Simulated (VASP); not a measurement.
# Co3NiGe4 (R3) in VASP: notebook

Co3NiGe4 is run at these levels: PBE; tasks: single point.

All numbers are computed with VASP 6.6.1; they aren't measurements. Logs are shortened: lines on timing, memory, paths and dates and some standing lists are left out, and cuts for length are marked.

### Step 1. The cell of the first run

The structure is trigonal, space group R3 (No. 146). Conventional cell: a = 6.577 Å, b = 6.577 Å, c = 8.078 Å, α = 90.00°, β = 90.00°, γ = 120.00°. Co (site symmetry 1) has 7 Ge at 2.38 to 2.62 Å and 2 Ni at 2.83 to 2.85 Å and 4 Co at 2.85 to 2.89 Å within 3.1 Å. Within 3.2 Å of Ni (site symmetry 3) lie 7 Ge at 2.42 to 2.62 Å and 6 Co at 2.83 to 2.85 Å. Ge (site symmetry 3) has 6 Co at 2.42 to 2.61 Å and 1 Ni at 2.42 Å and 6 Ge at 2.87 to 2.91 Å within 3.2 Å. Within 3.1 Å of Ge (site symmetry 1) lie 5 Co at 2.38 to 2.62 Å and 2 Ni at 2.42 to 2.62 Å and 6 Ge at 2.87 to 2.91 Å.

### Step 2. Single point, PBE

INCAR reads:

```
  PREC = Accurate
  ENCUT = 520
  EDIFF = 1E-6
  ISMEAR = 0
  SIGMA = 0.1
  LREAL = F
  LASPH = T
  NELM = 100
  ALGO = Normal
  ISIF = 2
  LWAVE = F
  LCHARG = F
  GGA = PE
  NBANDS = 56
```

KPOINTS reads:

```
Automatic mesh
0
Gamma
  6 6 6
```

POSCAR reads:

```
Co3NiGe4
1.0
    3.2884845000      1.8986074000      2.6927073000
   -3.2884845000      1.8986074000      2.6927073000
    0.0000000000     -3.7972148000      2.6927073000
Co Ni Ge
3 1 4
Direct
    0.8601800000      0.3660710000      0.1350310000
    0.1350310000      0.8601800000      0.3660710000
    0.3660710000      0.1350310000      0.8601800000
    0.6372630000      0.6372630000      0.6372630000
    0.3371380000      0.3371380000      0.3371380000
    0.1610400000      0.6601300000      0.8431490000
    0.8431490000      0.1610400000      0.6601300000
    0.6601300000      0.8431490000      0.1610400000
```

Potentials or basis: VASP PAW PBE potentials, release 64 (Co, Ni, Ge_d).

The run is started by

```
> cat potpaw_PBE.64/Co/POTCAR potpaw_PBE.64/Ni/POTCAR potpaw_PBE.64/Ge_d/POTCAR > POTCAR
> mpirun -np 1 vasp_std > vasp.out
```

OUTCAR:

```text
PREC = Accurate
   ENCUT = 520
   EDIFF = 1E-6
   ISMEAR = 0
   LREAL = F
   LASPH = T
   NELM = 100
   ISIF = 2
   GGA = PE

 ion  position               nearest neighbor table
   1  0.860  0.366  0.135-   6 2.38   8 2.41   7 2.41   5 2.42   8 2.61   5 2.61   7 2.62   4 2.83
                             2 2.85   3 2.85   4 2.85   3 2.89   2 2.89
   2  0.135  0.860  0.366-   7 2.38   6 2.41   8 2.41   5 2.42   6 2.61   5 2.61   8 2.62   4 2.83
                             3 2.85   1 2.85   4 2.85   3 2.89   1 2.89
   3  0.366  0.135  0.860-   8 2.38   7 2.41   6 2.41   5 2.42   7 2.61   5 2.61   6 2.62   4 2.83
                             2 2.85   1 2.85   4 2.85   2 2.89   1 2.89
   4  0.637  0.637  0.637-   8 2.42   6 2.42   7 2.42   5 2.42   8 2.62   7 2.62   6 2.62   2 2.83
                             1 2.83   3 2.83   3 2.85   1 2.85   2 2.85
   5  0.337  0.337  0.337-   3 2.42   2 2.42   1 2.42   4 2.42   3 2.61   1 2.61   2 2.61   7 2.87
                             6 2.87   8 2.87   8 2.91   6 2.91   7 2.91
   6  0.161  0.660  0.843-   1 2.38   2 2.41   3 2.41   4 2.42   2 2.61   3 2.62   4 2.62   5 2.87
                             8 2.89   7 2.89   7 2.89   8 2.89   5 2.91
   7  0.843  0.161  0.660-   2 2.38   3 2.41   1 2.41   4 2.42   3 2.61   1 2.62   4 2.62   5 2.87
                             8 2.89   6 2.89   8 2.89   6 2.89   5 2.91
   8  0.660  0.843  0.161-   3 2.38   1 2.41   2 2.41   4 2.42   1 2.61   2 2.62   4 2.62   5 2.87
                             7 2.89   6 2.89   7 2.89   6 2.89   5 2.91

  LATTYP: Found a trigonal (rhomboedric) cell.
 ALAT       =     4.6550524132
 COS(alpha) =     0.0019037048

  Lattice vectors:

 A1 = (   3.2884845000,   1.8986074000,   2.6927073000)
 A2 = (  -3.2884845000,   1.8986074000,   2.6927073000)
 A3 = (   0.0000000000,  -3.7972148000,   2.6927073000)

Analysis of symmetry for initial positions (statically):
=====================================================================
 Subroutine PRICEL returns:
 Original cell was already a primitive cell.

 Routine SETGRP: Setting up the symmetry group for a
 trigonal (rhombohedral) supercell.

 Subroutine GETGRP returns: Found  3 space group operations
 (whereof  3 operations were pure point group operations)
 out of a pool of 12 trial point group operations.

The static configuration has the point symmetry C_3 .

Analysis of symmetry for dynamics (positions and initial velocities):
=====================================================================
 Subroutine PRICEL returns:
 Original cell was already a primitive cell.

 Routine SETGRP: Setting up the symmetry group for a
 trigonal (rhombohedral) supercell.

 Subroutine GETGRP returns: Found  3 space group operations
 (whereof  3 operations were pure point group operations)
 out of a pool of 12 trial point group operations.

The dynamic configuration has the point symmetry C_3 .

 Subroutine INISYM returns: Found  3 space group operations
 (whereof  3 operations are pure point group operations),
 and found     1 'primitive' translations

----------------------------------------------------------------------------------------

                                     Primitive cell

  volume of cell :     100.8722

  direct lattice vectors                    reciprocal lattice vectors
     3.288484500  1.898607400  2.692707300     0.152045722  0.087783639  0.123791150
    -3.288484500  1.898607400  2.692707300    -0.152045722  0.087783639  0.123791150
     0.000000000 -3.797214800  2.692707300     0.000000000 -0.175567278  0.123791150

  length of vectors
     4.655052413  4.655052413  4.655052399     0.214821129  0.214821129  0.214821130

  position of ions in fractional coordinates (direct lattice)
     0.860180000  0.366071000  0.135031000
     0.135031000  0.860180000  0.366071000
     0.366071000  0.135031000  0.860180000
     0.637263000  0.637263000  0.637263000
     0.337138000  0.337138000  0.337138000
     0.161040000  0.660130000  0.843149000
     0.843149000  0.161040000  0.660130000
     0.660130000  0.843149000  0.161040000

  ion indices of the primitive-cell ions
   primitive index   ion index
                 1           1
                 2           2
                 3           3
                 4           4
                 5           5
                 6           6
                 7           7
                 8           8

----------------------------------------------------------------------------------------

 KPOINTS: Automatic mesh

Automatic generation of k-mesh.
 Grid dimensions read from file:
 generate k-points for:    6    6    6

 Generating k-lattice:

  Cartesian coordinates                     Fractional coordinates (reciprocal lattice)
     0.025340954  0.014630607  0.020631858     0.166666667 -0.000000000  0.000000000
    -0.025340954  0.014630607  0.020631858    -0.000000000  0.166666667  0.000000000
     0.000000000 -0.029261213  0.020631858     0.000000000  0.000000000  0.166666667

  Length of vectors
     0.035803522  0.035803522  0.035803522

  Shift w.r.t. Gamma in fractional coordinates (k-lattice)
     0.000000000  0.000000000  0.000000000

 Subroutine IBZKPT returns following result:
 ===========================================

 Found     40 irreducible k-points:

 Following reciprocal coordinates:
            Coordinates               Weight
  0.000000  0.000000  0.000000      1.000000
  0.166667 -0.000000 -0.000000      6.000000
  0.333333  0.000000 -0.000000      6.000000
  0.500000  0.000000 -0.000000      3.000000
  0.166667  0.166667 -0.000000      6.000000
  0.333333  0.166667 -0.000000      6.000000
[... 16 lines left out ...]
  0.333333  0.333333  0.166667      6.000000
  0.500000  0.333333  0.166667      6.000000
 [... further k-points ...]
   k-points           NKPTS =     40   k-points in BZ     NKDIM =     40   number of bands    NBANDS=     56
   number of dos      NEDOS =    301   number of ions     NIONS =      8
   total plane-waves  NPLWV =  46656
   dimension x,y,z NGX =    36 NGY =   36 NGZ =   36
   dimension x,y,z NGXF=    72 NGYF=   72 NGZF=   72
   ions per type =               3   1   4
   NGX,Y,Z   is equivalent  to a cutoff of  12.86, 12.86, 12.86 a.u.
   NGXF,Y,Z  is equivalent  to a cutoff of  25.71, 25.71, 25.71 a.u.
 SYSTEM =  unknown system
   PREC   = accura    normal or accurate (medium, high low for compatibility)
   ISTART =      0    job   : 0-new  1-cont  2-samecut
   ICHARG =      2    charge: 1-file 2-atom 10-const
   ISPIN  =      1    spin polarized calculation?
   LNONCOLLINEAR =      F non collinear calculations
   LSORBIT =      F    spin-orbit coupling
   LASPH  =      T    aspherical Exc in radial PAW
   ENCUT  =  520.0 eV  38.22 Ry    6.18 a.u.   8.66  8.66  8.66*2*pi/ulx,y,z
   NELM   =    100;   NELMIN=  2; NELMDL= -5     # of ELM steps
   EDIFF  = 0.1E-05   stopping-criterion for ELM
   LREAL  =      F    real-space projection
   EDIFFG = 0.1E-04   stopping-criterion for IOM
   NSW    =      0    number of steps for IOM
   IBRION =     -1    ionic relax: 0-MD 1-quasi-New 2-CG
   NFREE  =      0    steps in history (QN), initial steepest desc. (CG)
   ISIF   =      2    stress and relaxation
   ISYM   =      2    0-nonsym 1-usesym 2-fastsym
   POTIM  = 0.5000    time-step for ionic-motion
   TEBEG  =    0.0;   TEEND  =   0.0 temperature during run
   PSTRESS=    0.0 pullay stress
   NELECT =      93.0000    total number of electrons
   NUPDOWN=      -1.0000    fix difference up-down
   EMIN   =  10.00;   EMAX   =-10.00  energy-range for DOS
   EFERMI =   0.00;   METHOD = LEGACY
   ISMEAR =     0;   SIGMA  =   0.10  broadening in eV -4-tet -1-fermi 0-gaus
   EFERMI_NEDOS =   21; number of points for ismear=-14 and -15
   IALGO  =     38    algorithm
   IMIX   =      4    mixing-type and parameters
     AMIX     =   0.40;   BMIX     =  1.00
     AMIX_MAG =   1.60;   BMIX_MAG =  1.00
  volume/ion in A,a.u.               =      12.61        85.09
  Fermi-wavevector in a.u.,A,eV,Ry     =   1.593353  3.011001 34.542118  2.538774
  Thomas-Fermi vector in A             =   2.691596
   LORBIT       =      0    0 simple, 1 ext, 2 COOP (PROOUT), +10 PAW based schemes
   GGA     = PE    functional components
   LHFCALC =     F    Hartree Fock is set to
   AEXX    =    0.0000 exact exchange contribution
   IVDW    =     0    specifies the selected vdW correction
   LEPSILON=     F    determine dielectric tensor
   LRPA    =     F    only Hartree local field effects (RPA)
 non-spin polarized calculation
 Gauss-broadening in eV      SIGMA  =   0.10
  energy-cutoff  :      520.00
  volume of cell :      100.87
 maximum number of plane-waves:      2800
 NGX is ok and might be reduce to    36
   NGX = 17   NGY = 17   NGZ = 17

 number of electron      92.9999962 magnetization

 Free energy of the ion-electron system (eV)
  ---------------------------------------------------
  ext. energy  EPLUGINS =         0.00000000
  ---------------------------------------------------
  free energy    TOTEN  =       -46.24562242 eV

  energy without entropy =      -46.22266298  energy(sigma->0) =      -46.23414270

 E-fermi :  10.1783     XC(G=0): -12.9833

 val. band max:       10.1780492054   @ k =  -0.1667   0.1667   0.1667
 cond. band min:      10.1904691662   @ k =   0.5000   0.3333   0.1667
 fundamental gap:      0.0124199608
 Fermi energy:        10.1782641785

 k-point     1 :       0.0000    0.0000    0.0000
  band No.  band energies     occupation
      1     -14.9125      2.00000
      2     -14.8970      2.00000
      3     -14.8970      2.00000
      4     -14.8790      2.00000
      5     -14.8544      2.00000
      6     -14.8544      2.00000
[... 48 lines left out ...]
     55      13.2397      0.00000
     56      14.3660      0.00000

 k-point     2 :       0.1667   -0.0000   -0.0000
  band No.  band energies     occupation
      1     -14.9121      2.00000
      2     -14.8991      2.00000
      3     -14.8945      2.00000
      4     -14.8760      2.00000
      5     -14.8570      2.00000
      6     -14.8511      2.00000
[... 48 lines left out ...]
     55      13.6125      0.00000
     56      14.9964      0.00000

 k-point     3 :       0.3333    0.0000   -0.0000
  band No.  band energies     occupation
      1     -14.9103      2.00000
      2     -14.8988      2.00000
      3     -14.8913      2.00000
      4     -14.8781      2.00000
      5     -14.8577      2.00000
      6     -14.8482      2.00000
[... 1172 lines left out ...]
 k-point    23 :       0.3333    0.3333    0.1667
  band No.  band energies     occupation
      1     -14.9108      2.00000
      2     -14.8923      2.00000
      3     -14.8849      2.00000
      4     -14.8730      2.00000
      5     -14.8673      2.00000
      6     -14.8565      2.00000
[... 48 lines left out ...]
     55      14.4887      0.00000
     56      15.0411      0.00000

 k-point    24 :       0.5000    0.3333    0.1667
  band No.  band energies     occupation
      1     -14.9062      2.00000
      2     -14.8941      2.00000
      3     -14.8849      2.00000
      4     -14.8780      2.00000
      5     -14.8683      2.00000
      6     -14.8568      2.00000
[... 48 lines left out ...]
     55      15.1591      0.00000
     56      15.2126      0.00000

 [... further k-points ...]

------------------------ aborting loop because EDIFF is reached ----------------------------------------

  FORCE on cell =-STRESS in cart. coord.  units (eV):
  Direction    XX          YY          ZZ          XY          YZ          ZX
  --------------------------------------------------------------------------------------
  -------------------------------------------------------------------------------------
  Total        0.0981828      0.0981828      0.1197017     -0.0000001      0.0000000      0.0000000
  in kB        1.5594618      1.5594618      1.9012513     -0.0000018      0.0000000      0.0000000
  external PRESSURE =       1.6733916 kB  Pullay stress =       0.0000000 kB

 VOLUME and BASIS-vectors are now :
 -----------------------------------------------------------------------------
  energy-cutoff  :      520.00
  volume of cell :      100.87
      direct lattice vectors                 reciprocal lattice vectors
     3.288484500  1.898607400  2.692707300     0.152045722  0.087783639  0.123791150
    -3.288484500  1.898607400  2.692707300    -0.152045722  0.087783639  0.123791150
     0.000000000 -3.797214800  2.692707300     0.000000000 -0.175567278  0.123791150

 POSITION                                       TOTAL-FORCE (eV/Angst)
 -----------------------------------------------------------------------------------
      1.62487      1.81543      3.66553         0.003666     -0.008184     -0.003498
     -2.38464      0.49946      3.66553         0.005255      0.007267     -0.003498
      0.75977     -2.31489      3.66553        -0.008920      0.000917     -0.003498
      0.00000      0.00000      5.14789         0.000000      0.000000      0.008012
      0.00000      0.00000      2.72344         0.000000      0.000000     -0.000725
     -1.64125     -1.64254      4.48152        -0.001678     -0.007503      0.001069
      2.24310     -0.60009      4.48152         0.007337      0.002299      0.001069
     -0.60186      2.24263      4.48152        -0.005659      0.005204      0.001069
 -----------------------------------------------------------------------------------
    total drift:                               -0.000000      0.000025      0.003047

  FREE ENERGIE OF THE ION-ELECTRON SYSTEM (eV)
  ---------------------------------------------------
  free  energy   TOTEN  =       -46.2456224204 eV

  energy  without entropy=      -46.2226629840  energy(sigma->0) =      -46.23414270
```

Run time: 3.8 min. Hardware: 1 thread of Intel Xeon Platinum 8259CL at 2.50GHz (Skylake/Cascade Lake), shared host; peak memory 0.33 GiB.

Results:

```
Free energy            : -46.2456 eV
Pressure               : 0.2 GPa
Largest force          : 0.010 eV/Å
Band gap on the k mesh : zero (an odd number of electrons rules out a gap without spin polarisation)
```

Forces in eV/Å, atoms in the order of the input:
```
Co   0.004 -0.008 -0.003
Co   0.005  0.007 -0.003
Co  -0.009  0.001 -0.003
Ni   0.000  0.000  0.008
Ge   0.000  0.000 -0.001
Ge  -0.002 -0.008  0.001
Ge   0.007  0.002  0.001
Ge  -0.006  0.005  0.001
```

Caveat: the run has no spin polarisation. Spin polarisation is off, so any magnetic state and its effect on volume and gap are missing.

[end of part 1 of 2]
